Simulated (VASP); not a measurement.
Set up this calculation in VASP 6.6.1, as the native input.

```yaml
Task: single point
Functional: HSE06
Potentials_or_basis: VASP PAW PBE potentials, release 64 (Mg, O)
Cutoff: 520 eV
k_mesh: 6 × 6 × 4
Occupations: gaussian, width 0.01 eV
Spin: no spin polarisation
Dipole_correction: no
Grid_for_exact_exchange_PRECFOCK: Normal
Further_INCAR_settings: ALGO = Normal; EDIFF = 1e-07; NBANDS = 16
Share_of_exact_exchange: 0.25
Screening_parameter: 0.2079 1/Å
```

The system is MgO.

```
Mg O
1.0
     3.28822    0.00000    0.00000
    -1.64411    2.84768    0.00000
     0.00000    0.00000    5.03437
Mg O
2 2
Direct
  0.33333 0.66667 0.99016
  0.66667 0.33333 0.49016
  0.33333 0.66667 0.38484
  0.66667 0.33333 0.88484
```

These files were run (other wordings do the same):

POSCAR

```
MgO
1.0
    3.2882172281      0.0000000000      0.0000000000
   -1.6441086140      2.8476796527      0.0000000000
    0.0000000000      0.0000000000      5.0343662748
Mg O
2 2
Direct
    0.3333333333      0.6666666667     -0.0098385227
    0.6666666667      0.3333333333      0.4901614773
    0.3333333333      0.6666666667      0.3848385227
    0.6666666667      0.3333333333      0.8848385227
```

INCAR.step1

```
SYSTEM = MgO
PREC = Accurate
ENCUT = 520
EDIFF = 1E-5
ISMEAR = 0
SIGMA = 0.01
LREAL = .FALSE.
LASPH = .TRUE.
NELM = 80
ALGO = Normal
ISIF = 2
LWAVE = .TRUE.
LCHARG = .FALSE.
GGA = PE
NBANDS = 16
```

INCAR.step2

```
SYSTEM = MgO
PREC = Accurate
ENCUT = 520
EDIFF = 1E-7
ISMEAR = 0
SIGMA = 0.01
LREAL = .FALSE.
LASPH = .TRUE.
NELM = 80
ALGO = Normal
ISIF = 2
LWAVE = .FALSE.
LCHARG = .FALSE.
GGA = PE
LHFCALC = .TRUE.
HFSCREEN = 0.2079
PRECFOCK = Normal
ISTART = 1
NBANDS = 16
```

KPOINTS

```
Automatic mesh
0
G
  6 6 4
  0 0 0
```

Potentials or basis: VASP PAW PBE potentials, release 64 (Mg, O).

Launch:

```bash
$ cat potpaw_PBE.64/Mg/POTCAR potpaw_PBE.64/O/POTCAR > POTCAR
$ cp INCAR.step1 INCAR
$ mpirun -np 1 vasp_std > vasp.out
$ cp INCAR.step2 INCAR
$ mpirun -np 1 vasp_std > vasp.out
```

Results of the run:

```
Pressure               : -0.1 GPa
Largest force          : 0.004 eV/Å
Band gap on the k mesh : 5.13 eV
```

Caveat: the structure was generated, so it needn't be the stable form of MgO; the PAW data sets were made with another functional, which shifts forces and pressure a little.

Run time: 25 min on 1 thread of Intel(R) Xeon(R) 6975P-C (Granite Rapids) (shared host), peak memory 0.28 GiB.
